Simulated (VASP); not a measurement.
# Mg4ZnSi3P8 (a cell with a defect) in VASP: further runs

The runs below take Mg4ZnSi3P8 (a cell with a defect) through single point, with PBEsol.

Everything below comes from runs of VASP 6.6.1. Logs are shortened: lines on timing, memory, paths and dates and some standing lists are left out, and cuts for length are marked.

### 1 The cell of the first run

The cell holds a defect, 16 atoms: a = 5.733 Å, b = 5.733 Å, c = 10.082 Å, α = 90.00°, β = 90.00°, γ = 90.00°.

### 2 Single point, PBEsol

Input file INCAR:

```
PREC = Accurate
ENCUT = 520
EDIFF = 1E-6
ISMEAR = 0
SIGMA = 0.05
LREAL = F
LASPH = T
NELM = 120
ALGO = Normal
ISIF = 2
LWAVE = F
LCHARG = F
GGA = PS
NBANDS = 50
GGA_COMPAT = F
```

Input file KPOINTS:

```
Automatic mesh
0
Gamma
  1 1 1
  0.5 0.5 0.5
```

Input file POSCAR:

```
Mg4ZnSi3P8
1.0
    5.7329520000     -0.0000350000     -0.0000070000
   -0.0000350000      5.7329520000     -0.0000070000
   -0.0000120000     -0.0000120000     10.0822180000
Mg Si Zn P
4 3 1 8
Direct
    0.0036610000      0.9951620000      0.9932050000
    0.0099710000      0.5040760000      0.2517130000
    0.5151480000      0.9955640000      0.7482990000
    0.5139890000      0.5039680000      0.5021450000
    0.0141290000      0.0233480000      0.5059430000
    0.5069800000      0.5060950000      0.0157500000
    0.0050840000      0.5018020000      0.7488530000
    0.4918940000      0.0182860000      0.2612050000
    0.2841150000      0.2561220000      0.1299560000
    0.1987800000      0.2668420000      0.6220900000
    0.7233100000      0.7632830000      0.1214620000
    0.7244480000      0.1882160000      0.3704600000
    0.2612970000      0.7795710000      0.3842910000
    0.2503780000      0.7287640000      0.8643570000
    0.8000730000      0.7257490000      0.6084720000
    0.7392840000      0.2752420000      0.8754110000
```

Potentials or basis: VASP PAW PBE potentials, release 64 (Mg, Si, Zn, P).

The run is started by

```
$ cat potpaw_PBE.64/Mg/POTCAR potpaw_PBE.64/Si/POTCAR potpaw_PBE.64/Zn/POTCAR potpaw_PBE.64/P/POTCAR > POTCAR
$ mpirun -np 1 vasp_std > vasp.out
```

OUTCAR:

```text
PREC = Accurate
   ENCUT = 520
   EDIFF = 1E-6
   ISMEAR = 0
   LREAL = F
   LASPH = T
   NELM = 120
   ISIF = 2
   GGA = PS

 ion  position               nearest neighbor table
   1  0.004  0.995  0.993-  14 2.45  11 2.45  16 2.51   9 2.59
   2  0.010  0.504  0.252-   9 2.45  13 2.52  11 2.58  12 2.72
   3  0.515  0.996  0.748-  16 2.42  14 2.45  15 2.65  10 2.71
   4  0.514  0.504  0.502-  15 2.34  13 2.45  12 2.55  10 2.56
   5  0.014  0.023  0.506-  10 2.11  13 2.34  15 2.34  12 2.35
   6  0.507  0.506  0.016-  11 2.20   9 2.24  16 2.35  14 2.47
   7  0.005  0.502  0.749-  10 2.16  14 2.24  15 2.24  16 2.37
   8  0.492  0.018  0.261-  12 1.98   9 2.24  13 2.27  11 2.43
   9  0.284  0.256  0.130-   6 2.24   8 2.24   2 2.45   1 2.59
  10  0.199  0.267  0.622-   5 2.11   7 2.16   4 2.56   3 2.71
  11  0.723  0.763  0.121-   6 2.20   8 2.43   1 2.45   2 2.58
  12  0.724  0.188  0.370-   8 1.98   5 2.35   4 2.55   2 2.72
  13  0.261  0.780  0.384-   8 2.27   5 2.34   4 2.45   2 2.52
  14  0.250  0.729  0.864-   7 2.24   3 2.45   1 2.45   6 2.47
  15  0.800  0.726  0.608-   7 2.24   4 2.34   5 2.34   3 2.65
  16  0.739  0.275  0.875-   6 2.35   7 2.37   3 2.42   1 2.51

  LATTYP: Found a base centered orthorhombic cell.
 ALAT       =     8.1075689734
 B/A-ratio  =     1.0000122102
 C/A-ratio  =     1.2435562415

  Lattice vectors:

 A1 = (  -5.7329520000,   0.0000350000,   0.0000070000)
 A2 = (   0.0000350000,  -5.7329520000,   0.0000070000)
 A3 = (  -0.0000120000,  -0.0000120000,  10.0822180000)

Analysis of symmetry for initial positions (statically):
=====================================================================
 Subroutine PRICEL returns:
 Original cell was already a primitive cell.

 Routine SETGRP: Setting up the symmetry group for a
 base centered orthorhombic supercell.

 Subroutine GETGRP returns: Found  1 space group operations
 (whereof  1 operations were pure point group operations)
 out of a pool of  8 trial point group operations.

The static configuration has the point symmetry C_1 .

Analysis of symmetry for dynamics (positions and initial velocities):
=====================================================================
 Subroutine PRICEL returns:
 Original cell was already a primitive cell.

 Routine SETGRP: Setting up the symmetry group for a
 base centered orthorhombic supercell.

 Subroutine GETGRP returns: Found  1 space group operations
 (whereof  1 operations were pure point group operations)
 out of a pool of  8 trial point group operations.

The dynamic configuration has the point symmetry C_1 .

 Subroutine INISYM returns: Found  1 space group operations
 (whereof  1 operations are pure point group operations),
 and found     1 'primitive' translations

----------------------------------------------------------------------------------------

                                     Primitive cell

  volume of cell :     331.3696

  direct lattice vectors                    reciprocal lattice vectors
     5.732952000 -0.000035000 -0.000007000     0.174430206  0.000001065  0.000000208
    -0.000035000  5.732952000 -0.000007000     0.000001065  0.174430206  0.000000208
    -0.000012000 -0.000012000 10.082218000     0.000000121  0.000000121  0.099184525

  length of vectors
     5.732952000  5.732952000 10.082218000     0.174430206  0.174430206  0.099184525

  position of ions in fractional coordinates (direct lattice)
     0.003661000  0.995162000  0.993205000
     0.009971000  0.504076000  0.251713000
     0.515148000  0.995564000  0.748299000
     0.513989000  0.503968000  0.502145000
     0.014129000  0.023348000  0.505943000
     0.506980000  0.506095000  0.015750000
     0.005084000  0.501802000  0.748853000
     0.491894000  0.018286000  0.261205000
     0.284115000  0.256122000  0.129956000
     0.198780000  0.266842000  0.622090000
     0.723310000  0.763283000  0.121462000
     0.724448000  0.188216000  0.370460000
     0.261297000  0.779571000  0.384291000
     0.250378000  0.728764000  0.864357000
     0.800073000  0.725749000  0.608472000
     0.739284000  0.275242000  0.875411000

  ion indices of the primitive-cell ions
   primitive index   ion index
                 1           1
                 2           2
                 3           3
                 4           4
                 5           5
                 6           6
                 7           7
                 8           8
                 9           9
                10          10
                11          11
                12          12
                13          13
                14          14
                15          15
                16          16

----------------------------------------------------------------------------------------

 KPOINTS: Automatic mesh

Automatic generation of k-mesh.
 Grid dimensions read from file:
 generate k-points for:    1    1    1

 Generating k-lattice:

  Cartesian coordinates                     Fractional coordinates (reciprocal lattice)
     0.174430206  0.000001065  0.000000208     1.000000000  0.000000000  0.000000000
     0.000001065  0.174430206  0.000000208     0.000000000  1.000000000  0.000000000
     0.000000121  0.000000121  0.099184525    -0.000000000 -0.000000000  1.000000000

  Length of vectors
     0.174430206  0.174430206  0.099184525

  Shift w.r.t. Gamma in fractional coordinates (k-lattice)
     0.500000000  0.500000000  0.500000000

 Subroutine IBZKPT returns following result:
 ===========================================

 Found      1 irreducible k-points:

 Following reciprocal coordinates:
            Coordinates               Weight
  0.500000  0.500000  0.500000      1.000000
   k-points           NKPTS =      1   k-points in BZ     NKDIM =      1   number of bands    NBANDS=     50
   number of dos      NEDOS =    301   number of ions     NIONS =     16
   total plane-waves  NPLWV = 184320
   dimension x,y,z NGX =    48 NGY =   48 NGZ =   80
   dimension x,y,z NGXF=    96 NGYF=   96 NGZF=  160
   ions per type =               4   3   1   8
   NGX,Y,Z   is equivalent  to a cutoff of  13.92, 13.92, 13.19 a.u.
   NGXF,Y,Z  is equivalent  to a cutoff of  27.84, 27.84, 26.38 a.u.
 SYSTEM =  unknown system
   PREC   = accura    normal or accurate (medium, high low for compatibility)
   ISTART =      0    job   : 0-new  1-cont  2-samecut
   ICHARG =      2    charge: 1-file 2-atom 10-const
   ISPIN  =      1    spin polarized calculation?
   LNONCOLLINEAR =      F non collinear calculations
   LSORBIT =      F    spin-orbit coupling
   LASPH  =      T    aspherical Exc in radial PAW
   ENCUT  =  520.0 eV  38.22 Ry    6.18 a.u.  10.66 10.66 18.75*2*pi/ulx,y,z
   NELM   =    120;   NELMIN=  2; NELMDL= -5     # of ELM steps
   EDIFF  = 0.1E-05   stopping-criterion for ELM
   LREAL  =      F    real-space projection
   EDIFFG = 0.1E-04   stopping-criterion for IOM
   NSW    =      0    number of steps for IOM
   IBRION =     -1    ionic relax: 0-MD 1-quasi-New 2-CG
   NFREE  =      0    steps in history (QN), initial steepest desc. (CG)
   ISIF   =      2    stress and relaxation
   ISYM   =      2    0-nonsym 1-usesym 2-fastsym
   POTIM  = 0.5000    time-step for ionic-motion
   TEBEG  =    0.0;   TEEND  =   0.0 temperature during run
   PSTRESS=    0.0 pullay stress
   NELECT =      72.0000    total number of electrons
   NUPDOWN=      -1.0000    fix difference up-down
   EMIN   =  10.00;   EMAX   =-10.00  energy-range for DOS
   EFERMI =   0.00;   METHOD = LEGACY
   ISMEAR =     0;   SIGMA  =   0.05  broadening in eV -4-tet -1-fermi 0-gaus
   EFERMI_NEDOS =   21; number of points for ismear=-14 and -15
   IALGO  =     38    algorithm
   IMIX   =      4    mixing-type and parameters
     AMIX     =   0.40;   BMIX     =  1.00
     AMIX_MAG =   1.60;   BMIX_MAG =  1.00
  volume/ion in A,a.u.               =      20.71       139.76
  Fermi-wavevector in a.u.,A,eV,Ry     =   0.984196  1.859860 13.179161  0.968641
  Thomas-Fermi vector in A             =   2.115410
   LORBIT       =      0    0 simple, 1 ext, 2 COOP (PROOUT), +10 PAW based schemes
   GGA     = PS    functional components
   LHFCALC =     F    Hartree Fock is set to
   AEXX    =    0.0000 exact exchange contribution
   IVDW    =     0    specifies the selected vdW correction
   LEPSILON=     F    determine dielectric tensor
   LRPA    =     F    only Hartree local field effects (RPA)
 non-spin polarized calculation
 Gauss-broadening in eV      SIGMA  =   0.05
  energy-cutoff  :      520.00
  volume of cell :      331.37
 maximum number of plane-waves:      8920
 NGX is ok and might be reduce to    48
   NGX = 21   NGY = 21   NGZ = 37

 number of electron      72.0000002 magnetization

 Free energy of the ion-electron system (eV)
  ---------------------------------------------------
  ext. energy  EPLUGINS =         0.00000000
  ---------------------------------------------------
  free energy    TOTEN  =       -69.84716971 eV

  energy without entropy =      -69.79914972  energy(sigma->0) =      -69.82315972

 E-fermi :   3.4216     XC(G=0):  -9.2372

 val. band max:        3.3900405787   @ k =   0.5000   0.5000   0.5000
 cond. band min:       3.4469680761   @ k =   0.5000   0.5000   0.5000
 fundamental gap:      0.0569274974
 Fermi energy:         3.4215580683

 k-point     1 :       0.5000    0.5000    0.5000
  band No.  band energies     occupation
      1      -7.6174      2.00000
      2      -7.2953      2.00000
      3      -7.0905      2.00000
      4      -6.7315      2.00000
      5      -6.1058      2.00000
      6      -6.0209      2.00000
      7      -5.8984      2.00000
      8      -5.8589      2.00000
      9      -3.7637      2.00000
     10      -3.6192      2.00000
     11      -3.5967      2.00000
     12      -3.4719      2.00000
     13      -3.3741      2.00000
     14      -2.6644      2.00000
     15      -2.1697      2.00000
     16      -2.1560      2.00000
     17      -1.2040      2.00000
     18      -0.8482      2.00000
     19      -0.6763      2.00000
     20      -0.5632      2.00000
     21      -0.3764      2.00000
     22       1.2477      2.00000
     23       1.5971      2.00000
     24       1.7244      2.00000
     25       1.8477      2.00000
     26       2.0392      2.00000
     27       2.1886      2.00000
     28       2.3943      2.00000
     29       2.5754      2.00000
     30       2.7455      2.00000
     31       2.9015      2.00000
     32       2.9878      2.00000
     33       3.0798      2.00000
     34       3.1224      2.00000
     35       3.3633      1.90036
     36       3.3900      1.62731
     37       3.4470      0.47232
     38       6.0552      0.00000
     39       6.2818      0.00000
     40       6.3523      0.00000
     41       6.6415      0.00000
     42       6.7763      0.00000
     43       6.8953      0.00000
     44       7.3068      0.00000
     45       7.6010      0.00000
     46       7.8040      0.00000
     47       7.9239      0.00000
     48       8.1195      0.00000
 [bands above 48 left out]

------------------------ aborting loop because EDIFF is reached ----------------------------------------

  FORCE on cell =-STRESS in cart. coord.  units (eV):
  Direction    XX          YY          ZZ          XY          YZ          ZX
  --------------------------------------------------------------------------------------
  -------------------------------------------------------------------------------------
  Total       10.7667950      9.1168501     12.3840783      4.4594972      4.0106436      4.5873657
  in kB       52.0576227     44.0801133     59.8772128     21.5617391     19.3915245     22.1799850
  external PRESSURE =      52.0049830 kB  Pullay stress =       0.0000000 kB

 VOLUME and BASIS-vectors are now :
 -----------------------------------------------------------------------------
  energy-cutoff  :      520.00
  volume of cell :      331.37
      direct lattice vectors                 reciprocal lattice vectors
     5.732952000 -0.000035000 -0.000007000     0.174430206  0.000001065  0.000000208
    -0.000035000  5.732952000 -0.000007000     0.000001065  0.174430206  0.000000208
    -0.000012000 -0.000012000 10.082218000     0.000000121  0.000000121  0.099184525

 POSITION                                       TOTAL-FORCE (eV/Angst)
 -----------------------------------------------------------------------------------
      0.02094      5.70520     10.01370         0.135650      0.579784      0.012533
      0.05714      2.88984      2.53782        -0.713217      0.095584      0.135078
      2.95327      5.70749      7.54450        -0.389650     -0.140782     -0.724018
      2.94665      2.88920      5.06273        -0.639157     -0.745199     -0.271047
      0.08099      0.13385      5.10103        -1.459718     -2.328208     -1.294928
      2.90647      2.90140      0.15879        -0.606425     -0.182711     -1.680141
      0.02912      2.87680      7.55010        -1.118333      0.110734      0.902682
      2.82000      0.10481      2.63352        -1.882874     -2.031807     -2.543815
      1.62881      1.46832      1.31024        -0.024280      0.594045     -0.688261
      1.13958      1.52978      6.27204         1.681898     -0.173463      0.585826
      4.14667      4.37584      1.22460        -0.297741     -0.789129      0.517603
      4.15321      1.07900      3.73505         4.138442      2.199433      2.910766
      1.49797      4.46923      3.87450        -1.385545      0.719359      0.605237
      1.43537      4.17795      8.71463         0.629296     -1.353586      0.734396
      4.58675      4.16065      6.13474         1.239364      1.588328      0.547226
      4.23826      1.57791      8.82608         0.692289      1.857617      0.250863
 -----------------------------------------------------------------------------------
    total drift:                                0.000149     -0.000466      0.000468

  FREE ENERGIE OF THE ION-ELECTRON SYSTEM (eV)
  ---------------------------------------------------
  free  energy   TOTEN  =       -69.8471697108 eV

  energy  without entropy=      -69.7991497247  energy(sigma->0) =      -69.82315972
```

Run time: 67 s. Hardware: 1 thread of Intel Xeon (Emerald Rapids), shared host; peak memory 0.45 GiB.

What came out:

| Quantity | Value |
| --- | --- |
| Free energy | -69.8472 eV |
| Pressure | 5.2 GPa |
| Largest force | 5.517 eV/Å |

Forces in eV/Å, atoms in the order of the input:
```
Mg   0.136  0.580  0.013
Mg  -0.713  0.096  0.135
Mg  -0.390 -0.141 -0.724
Mg  -0.639 -0.745 -0.271
Si  -1.460 -2.328 -1.295
Si  -0.606 -0.183 -1.680
Si  -1.118  0.111  0.903
Zn  -1.883 -2.032 -2.544
P   -0.024  0.594 -0.688
P    1.682 -0.173  0.586
P   -0.298 -0.789  0.518
P    4.138  2.199  2.911
P   -1.386  0.719  0.605
P    0.629 -1.354  0.734
P    1.239  1.588  0.547
P    0.692  1.858  0.251
```

Stress tensor (GPa, compression positive):
```
5.21 2.16 2.22
2.16 4.41 1.94
2.22 1.94 5.99
```

Caveat: the k points lie up to 1.10 Å⁻¹ apart, too coarse for converged energies, forces and pressures; the PAW data sets were made with another functional, which shifts forces and pressure a little.

### 3 Single point, PBEsol

Input file INCAR:

```
PREC = Accurate
ENCUT = 520
EDIFF = 1E-6
ISMEAR = -1
SIGMA = 0.05
LREAL = F
LASPH = T
NELM = 120
ALGO = Normal
ISIF = 2
LWAVE = F
LCHARG = T
GGA = PS
LELF = T
LVHAR = T
NBANDS = 50
GGA_COMPAT = F
```

Input file KPOINTS:

```
Automatic mesh
0
Gamma
  2 2 2
  0.5 0.5 0.5
```

POSCAR is that of step 2.

Potentials or basis: VASP PAW PBE potentials, release 64 (Mg, Si, Zn, P).

The run is started by

```
$ cat potpaw_PBE.64/Mg/POTCAR potpaw_PBE.64/Si/POTCAR potpaw_PBE.64/Zn/POTCAR potpaw_PBE.64/P/POTCAR > POTCAR
$ mpirun -np 1 vasp_std > vasp.out
```

Wall time 2 min (1 thread of Intel Xeon (Emerald Rapids), shared host); peak memory 0.48 GiB.

The run converged. Its results:

```
Free energy            : -74.4284 eV
Pressure               : 2.1 GPa
Largest force          : 5.432 eV/Å
Band gap on the k mesh : zero (bands 36 and 37 overlap by 0.02 eV)
```

Forces on the atoms (eV/Å):
```
Mg   0.269  0.545  0.236
Mg  -0.633  0.127  0.283
Mg  -0.192 -0.144 -0.904
Mg  -0.574 -0.793 -0.467
Si  -1.350 -1.875 -1.651
Si  -0.390 -0.034 -1.194
Si  -1.036  0.245  0.962
Zn  -1.889 -2.341 -2.433
P   -0.233  0.215 -0.881
P    1.864 -0.109  0.630
P   -0.524 -0.507  0.341
P    3.980  2.230  2.949
P   -1.160  0.644  0.525
P    0.562 -1.271  0.640
P    0.836  1.561  0.913
P    0.470  1.507  0.052
```

Stress tensor (GPa, compression positive):
```
2.38 2.33 2.60
2.33 2.08 2.62
2.60 2.62 1.98
```

Levels at points of the mesh, in eV from the Fermi level:
| k point | band 34 | band 35 | band 36 | band 37 | band 38 | band 39 |
| --- | --- | --- | --- | --- | --- | --- |
| (0.25, 0.25, 0.25) | -0.50 | -0.26 | -0.08 | 0.00 | 2.21 | 2.29 |

Caveat: the k points lie up to 0.55 Å⁻¹ apart; the PAW data sets were made with another functional, which shifts forces and pressure a little.

(Continued in part 2 of 2.)
